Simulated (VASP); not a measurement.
# P (Pm-3m) in VASP: further runs

The runs below take P through single point, relaxation of cell and atoms, with PBE.

All numbers are computed with VASP 6.6.1; they aren't measurements. Logs are shortened: lines on timing, memory, paths and dates and some standing lists are left out, and cuts for length are marked.

## (1) The cell of the first run

The structure is cubic, space group Pm-3m (No. 221). The conventional cell has a = 2.446 Å, b = 2.446 Å, c = 2.446 Å, α = 90.00°, β = 90.00°, γ = 90.00°. Within 3.2 Å of P (site symmetry m-3m) lie 6 P at 2.45 Å.

## (2) Single point, PBE

Input file INCAR:

```
SYSTEM = P
PREC = Accurate
ENCUT = 500
EDIFF = 1E-6
ISMEAR = -1
SIGMA = 0.03
LREAL = .False.
LASPH = .True.
NELM = 120
ALGO = Normal
ISIF = 2
LWAVE = .False.
LCHARG = .False.
GGA = PE
NBANDS = 8
GGA_COMPAT = .False.
```

Input file KPOINTS:

```
Automatic mesh
0
Gamma
  4 4 4
  0 0 0
```

Input file POSCAR:

```
P
1.0
    2.4463354221      0.0000000000      0.0000000000
    0.0000000000      2.4463354221      0.0000000000
    0.0000000000      0.0000000000      2.4463354221
P
1
Direct
    0.0000000000      0.0000000000      0.0000000000
```

Potentials or basis: VASP PAW PBE potentials, release 64 (P).

The run is started by

```
cat potpaw_PBE.64/P/POTCAR > POTCAR
mpirun -np 1 vasp_std > vasp.out
```

OUTCAR:

```text
SYSTEM = P
   PREC = Accurate
   ENCUT = 500
   EDIFF = 1E-6
   ISMEAR = -1
   LREAL = .False.
   LASPH = .True.
   NELM = 120
   ISIF = 2
   GGA = PE

 ion  position               nearest neighbor table
   1  0.000  0.000  0.000-

  LATTYP: Found a simple cubic cell.
 ALAT       =     2.4463354221

  Lattice vectors:

 A1 = (   2.4463354221,   0.0000000000,   0.0000000000)
 A2 = (   0.0000000000,   2.4463354221,   0.0000000000)
 A3 = (   0.0000000000,   0.0000000000,   2.4463354221)

Analysis of symmetry for initial positions (statically):
=====================================================================
 Subroutine PRICEL returns:
 Original cell was already a primitive cell.

 Routine SETGRP: Setting up the symmetry group for a
 simple cubic supercell.

 Subroutine GETGRP returns: Found 48 space group operations
 (whereof 48 operations were pure point group operations)
 out of a pool of 48 trial point group operations.

The static configuration has the point symmetry O_h .

Analysis of symmetry for dynamics (positions and initial velocities):
=====================================================================
 Subroutine PRICEL returns:
 Original cell was already a primitive cell.

 Routine SETGRP: Setting up the symmetry group for a
 simple cubic supercell.

 Subroutine GETGRP returns: Found 48 space group operations
 (whereof 48 operations were pure point group operations)
 out of a pool of 48 trial point group operations.

The dynamic configuration has the point symmetry O_h .

 Subroutine INISYM returns: Found 48 space group operations
 (whereof 48 operations are pure point group operations),
 and found     1 'primitive' translations

----------------------------------------------------------------------------------------

                                     Primitive cell

  volume of cell :      14.6402

  direct lattice vectors                    reciprocal lattice vectors
     2.446335422  0.000000000  0.000000000     0.408774688  0.000000000  0.000000000
     0.000000000  2.446335422  0.000000000     0.000000000  0.408774688  0.000000000
     0.000000000  0.000000000  2.446335422     0.000000000  0.000000000  0.408774688

  length of vectors
     2.446335422  2.446335422  2.446335422     0.408774688  0.408774688  0.408774688

  position of ions in fractional coordinates (direct lattice)
     0.000000000  0.000000000  0.000000000

  ion indices of the primitive-cell ions
   primitive index   ion index
                 1           1

----------------------------------------------------------------------------------------

 KPOINTS: Automatic mesh

Automatic generation of k-mesh.
 Grid dimensions read from file:
 generate k-points for:    4    4    4

 Generating k-lattice:

  Cartesian coordinates                     Fractional coordinates (reciprocal lattice)
     0.102193672  0.000000000  0.000000000     0.250000000  0.000000000  0.000000000
     0.000000000  0.102193672  0.000000000     0.000000000  0.250000000  0.000000000
     0.000000000  0.000000000  0.102193672     0.000000000  0.000000000  0.250000000

  Length of vectors
     0.102193672  0.102193672  0.102193672

  Shift w.r.t. Gamma in fractional coordinates (k-lattice)
     0.000000000  0.000000000  0.000000000

 Subroutine IBZKPT returns following result:
 ===========================================

 Found     10 irreducible k-points:

 Following reciprocal coordinates:
            Coordinates               Weight
  0.000000  0.000000  0.000000      1.000000
  0.250000  0.000000  0.000000      6.000000
  0.500000  0.000000  0.000000      3.000000
  0.250000  0.250000  0.000000     12.000000
  0.500000  0.250000  0.000000     12.000000
  0.500000  0.500000  0.000000      3.000000
  0.250000  0.250000  0.250000      8.000000
  0.500000  0.250000  0.250000     12.000000
  0.500000  0.500000  0.250000      6.000000
  0.500000  0.500000  0.500000      1.000000
   k-points           NKPTS =     10   k-points in BZ     NKDIM =     10   number of bands    NBANDS=      8
   number of dos      NEDOS =    301   number of ions     NIONS =      1
   total plane-waves  NPLWV =   5832
   dimension x,y,z NGX =    18 NGY =   18 NGZ =   18
   dimension x,y,z NGXF=    36 NGYF=   36 NGZF=   36
   ions per type =               1
   NGX,Y,Z   is equivalent  to a cutoff of  12.23, 12.23, 12.23 a.u.
   NGXF,Y,Z  is equivalent  to a cutoff of  24.46, 24.46, 24.46 a.u.
 SYSTEM =  P
   PREC   = accura    normal or accurate (medium, high low for compatibility)
   ISTART =      0    job   : 0-new  1-cont  2-samecut
   ICHARG =      2    charge: 1-file 2-atom 10-const
   ISPIN  =      1    spin polarized calculation?
   LNONCOLLINEAR =      F non collinear calculations
   LSORBIT =      F    spin-orbit coupling
   LASPH  =      T    aspherical Exc in radial PAW
   ENCUT  =  500.0 eV  36.75 Ry    6.06 a.u.   4.46  4.46  4.46*2*pi/ulx,y,z
   NELM   =    120;   NELMIN=  2; NELMDL= -5     # of ELM steps
   EDIFF  = 0.1E-05   stopping-criterion for ELM
   LREAL  =      F    real-space projection
   EDIFFG = 0.1E-04   stopping-criterion for IOM
   NSW    =      0    number of steps for IOM
   IBRION =     -1    ionic relax: 0-MD 1-quasi-New 2-CG
   NFREE  =      0    steps in history (QN), initial steepest desc. (CG)
   ISIF   =      2    stress and relaxation
   ISYM   =      2    0-nonsym 1-usesym 2-fastsym
   POTIM  = 0.5000    time-step for ionic-motion
   TEBEG  =    0.0;   TEEND  =   0.0 temperature during run
   PSTRESS=    0.0 pullay stress
   NELECT =       5.0000    total number of electrons
   NUPDOWN=      -1.0000    fix difference up-down
   EMIN   =  10.00;   EMAX   =-10.00  energy-range for DOS
   EFERMI =   0.00;   METHOD = LEGACY
   ISMEAR =    -1;   SIGMA  =   0.03  broadening in eV -4-tet -1-fermi 0-gaus
   EFERMI_NEDOS =   21; number of points for ismear=-14 and -15
   IALGO  =     38    algorithm
   IMIX   =      4    mixing-type and parameters
     AMIX     =   0.40;   BMIX     =  1.00
     AMIX_MAG =   1.60;   BMIX_MAG =  1.00
  volume/ion in A,a.u.               =      14.64        98.80
  Fermi-wavevector in a.u.,A,eV,Ry     =   1.144324  2.162458 17.816507  1.309476
  Thomas-Fermi vector in A             =   2.281016
   LORBIT       =      0    0 simple, 1 ext, 2 COOP (PROOUT), +10 PAW based schemes
   GGA     = PE    functional components
   LHFCALC =     F    Hartree Fock is set to
   AEXX    =    0.0000 exact exchange contribution
   IVDW    =     0    specifies the selected vdW correction
   LEPSILON=     F    determine dielectric tensor
   LRPA    =     F    only Hartree local field effects (RPA)
 non-spin polarized calculation
  energy-cutoff  :      500.00
  volume of cell :       14.64
 maximum number of plane-waves:       384
 NGX is ok and might be reduce to    18
   NGX =  9   NGY =  9   NGZ =  9

 number of electron       4.9999999 magnetization

 Free energy of the ion-electron system (eV)
  ---------------------------------------------------
  ext. energy  EPLUGINS =         0.00000000
  ---------------------------------------------------
  free energy    TOTEN  =        -4.92969803 eV

  energy without entropy =       -4.92389678  energy(sigma->0) =       -4.92679740

 E-fermi :   9.9432     XC(G=0): -11.2627

 val. band max:        8.4750627049   @ k =   0.2500   0.2500   0.0000
 cond. band min:       9.9961230928   @ k =   0.5000   0.2500   0.0000
 fundamental gap:      1.5210603878
 Fermi energy:         9.9432092770

 k-point     1 :       0.0000    0.0000    0.0000
  band No.  band energies     occupation
      1      -6.8931      2.00000
      2      14.5361      0.00000
      3      14.5361      0.00000
      4      14.5361      0.00000
      5      16.3651      0.00000
      6      16.3651      0.00000
      7      23.7805      0.00000
      8      33.9012      0.00000

 k-point     2 :       0.2500    0.0000    0.0000
  band No.  band energies     occupation
      1      -5.4973      2.00000
      2       6.4880      2.00000
      3      15.6010      0.00000
      4      15.6010      0.00000
      5      17.4157      0.00000
      6      22.2132      0.00000
      7      28.1175      0.00000
      8      28.1175      0.00000

 k-point     3 :       0.5000    0.0000    0.0000
  band No.  band energies     occupation
      1      -2.6038      2.00000
      2       0.9389      2.00000
      3      17.3281      0.00000
      4      17.3281      0.00000
      5      18.9118      0.00000
      6      23.8986      0.00000
      7      23.8986      0.00000
      8      26.2487      0.00000

 k-point     4 :       0.2500    0.2500    0.0000
  band No.  band energies     occupation
      1      -4.1051      2.00000
      2       7.0911      2.00000
      3       8.4751      2.00000
      4      16.6444      0.00000
      5      19.8025      0.00000
      6      21.9902      0.00000
      7      28.6480      0.00000
      8      29.0519      0.00000

 k-point     5 :       0.5000    0.2500    0.0000
  band No.  band energies     occupation
      1      -1.1925      2.00000
      2       2.1772      2.00000
      3       9.9961      0.29263
      4      15.6058      0.00000
      5      18.3225      0.00000
      6      23.7492      0.00000
      7      24.9381      0.00000
      8      29.0050      0.00000

 k-point     6 :       0.5000    0.5000    0.0000
  band No.  band energies     occupation
      1       2.0452      2.00000
      2       4.3075      2.00000
      3       4.3075      2.00000
      4      10.5943      0.00000
      5      19.9113      0.00000
      6      26.4128      0.00000
      7      26.4128      0.00000
      8      26.5944      0.00000

 k-point     7 :       0.2500    0.2500    0.2500
  band No.  band energies     occupation
      1      -2.7185      2.00000
      2       8.2274      2.00000
      3       8.2274      2.00000
      4      10.9797      0.00000
      5      21.5925      0.00000
      6      21.8147      0.00000
      7      21.8147      0.00000
      8      29.5487      0.00000

 k-point     8 :       0.5000    0.2500    0.2500
  band No.  band energies     occupation
      1       0.2081      2.00000
      2       3.3967      2.00000
      3      10.0594      0.04070
      4      12.9394      0.00000
      5      16.5327      0.00000
      6      17.2185      0.00000
      7      23.6409      0.00000
      8      30.7527      0.00000

 k-point     9 :       0.5000    0.5000    0.2500
  band No.  band energies     occupation
      1       3.4643      2.00000
      2       5.4670      2.00000
      3       5.4670      2.00000
      4      11.9248      0.00000
      5      13.9881      0.00000
      6      18.9617      0.00000
      7      18.9617      0.00000
      8      25.9616      0.00000

 k-point    10 :       0.5000    0.5000    0.5000
  band No.  band energies     occupation
      1       7.3711      2.00000
      2       7.3711      2.00000
      3       7.3711      2.00000
      4       7.8175      2.00000
      5      14.2597      0.00000
      6      14.2597      0.00000
      7      14.2597      0.00000
      8      20.5647      0.00000

------------------------ aborting loop because EDIFF is reached ----------------------------------------

  FORCE on cell =-STRESS in cart. coord.  units (eV):
  Direction    XX          YY          ZZ          XY          YZ          ZX
  --------------------------------------------------------------------------------------
  -------------------------------------------------------------------------------------
  Total       -0.0208119     -0.0208119     -0.0208119      0.0000000     -0.0000000      0.0000000
  in kB       -2.2775850     -2.2775850     -2.2775850      0.0000000     -0.0000000      0.0000000
  external PRESSURE =      -2.2775850 kB  Pullay stress =       0.0000000 kB

 VOLUME and BASIS-vectors are now :
 -----------------------------------------------------------------------------
  energy-cutoff  :      500.00
  volume of cell :       14.64
      direct lattice vectors                 reciprocal lattice vectors
     2.446335422  0.000000000  0.000000000     0.408774688  0.000000000  0.000000000
     0.000000000  2.446335422  0.000000000     0.000000000  0.408774688  0.000000000
     0.000000000  0.000000000  2.446335422     0.000000000  0.000000000  0.408774688

 POSITION                                       TOTAL-FORCE (eV/Angst)
 -----------------------------------------------------------------------------------
      0.00000      0.00000      0.00000         0.000000      0.000000      0.000000
 -----------------------------------------------------------------------------------
    total drift:                                0.000000      0.000000      0.000000

  FREE ENERGIE OF THE ION-ELECTRON SYSTEM (eV)
  ---------------------------------------------------
  free  energy   TOTEN  =        -4.9296980263 eV

  energy  without entropy=       -4.9238967800  energy(sigma->0) =       -4.92679740
```

Run time: 1.8 s. Hardware: 1 thread of Intel Xeon 8259CL, shared host; peak memory 0.11 GiB.

What came out:

* Free energy: -4.9297 eV
* Pressure: -0.2 GPa

Levels at points of the mesh, in eV from the Fermi level:
```csv
k point,band 1,band 2,band 3,band 4,band 5,band 6
"(0.00, 0.00, 0.00)",-16.84,4.59,4.59,4.59,6.42,6.42
"(0.50, 0.00, 0.00)",-12.55,-9.00,7.38,7.38,8.97,13.96
"(0.50, 0.50, 0.00)",-7.90,-5.64,-5.64,0.65,9.97,16.47
"(0.50, 0.50, 0.50)",-2.57,-2.57,-2.57,-2.13,4.32,4.32
```

Caveat: the k points lie up to 0.64 Å⁻¹ apart.

[end of part 1 of 2]
